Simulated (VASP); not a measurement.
Crystal: Rb2TeP2.

```xyz
5
Lattice="4.3285 0.0000 0.0000 0.0000 5.0048 0.0000 0.0000 0.0000 10.0159" Properties=species:S:1:pos:R:3 pbc="T T T"
Rb    0.0000    2.5024    2.5609
Rb    0.0000    2.5024    7.4549
Te    0.0000    0.0000    5.0079
P     3.2433    0.0000    0.0000
P     1.0852    0.0000    0.0000
```

The cell was generated, and may not be a known phase.

- Program: VASP 6.6.1
- Task: relaxation of cell and atoms
- Functional: PBE
- Potentials or basis: VASP PAW PBE potentials, release 64 (Rb_sv, Te, P)
- Cutoff: 600 eV
- k mesh: 10 × 8 × 4
- Occupations: gaussian, width 0.1 eV
- Spin: no spin polarisation

At the start: pressure 0.1 GPa; volume 43.40 Å³/atom.

Where does the relaxation end?

Over 19 steps the energy falls by 2.8 meV/atom and the volume is 43.89 Å³/atom (+1.1 %); space group Pmmm (No. 47, to 0.1 Å) before and after.

Step by step:
| step | energy change (eV) | largest force (eV/Å) | pressure (GPa) | volume (Å³) |
| --- | --- | --- | --- | --- |
| 1 | 0.0000 | 0.1220 | 0.09 | 216.98 |
| 2 | -0.0093 | 0.0756 | 0.26 | 217.71 |
| 3 | -0.0093 | 0.0768 | 0.25 | 217.69 |
| 4 | -0.0120 | 0.0523 | 0.05 | 220.00 |
| 5 | -0.0123 | 0.0425 | -0.03 | 220.98 |
| 6 | -0.0125 | 0.0392 | -0.03 | 220.90 |
| 7 | -0.0129 | 0.0521 | -0.02 | 220.68 |
| 8 | -0.0125 | 0.1553 | 0.01 | 220.23 |
| 9 | -0.0130 | 0.0798 | -0.01 | 220.55 |
| 10 | -0.0131 | 0.0758 | -0.01 | 220.51 |
| 11 | -0.0133 | 0.0640 | -0.02 | 220.40 |
| 12 | -0.0137 | 0.0405 | -0.03 | 220.17 |
| 13 | -0.0139 | 0.0066 | -0.04 | 219.72 |
| 14 | -0.0139 | 0.0060 | -0.04 | 219.82 |
| 15 | -0.0139 | 0.0116 | -0.04 | 219.89 |
| 16 | -0.0139 | 0.0082 | -0.04 | 219.86 |
| 17 | -0.0139 | 0.0061 | -0.04 | 219.84 |
| 18 | -0.0139 | 0.0032 | -0.02 | 219.66 |
| 19 | -0.0140 | 0.0040 | -0.01 | 219.47 |

Final structure:
```
Rb Te P
1.0
     4.30344    0.00000    0.00000
     0.00000    5.04447    0.00000
     0.00000    0.00000   10.10964
Rb Te P
2 1 2
Cartesian
  0.0000 2.5222 2.5350
  0.0000 2.5222 7.5746
  0.0000 0.0000 5.0548
  3.2257 0.0000 0.0000
  1.0777 0.0000 0.0000
```

Cost: the PBE cell relaxation behind this (5 atoms in its input) took 2 h (wall time) on one MPI rank of AMD EPYC 9755. The command was `mpirun -np 1 vasp_std > vasp.out`. The host was shared, so the time is rough.
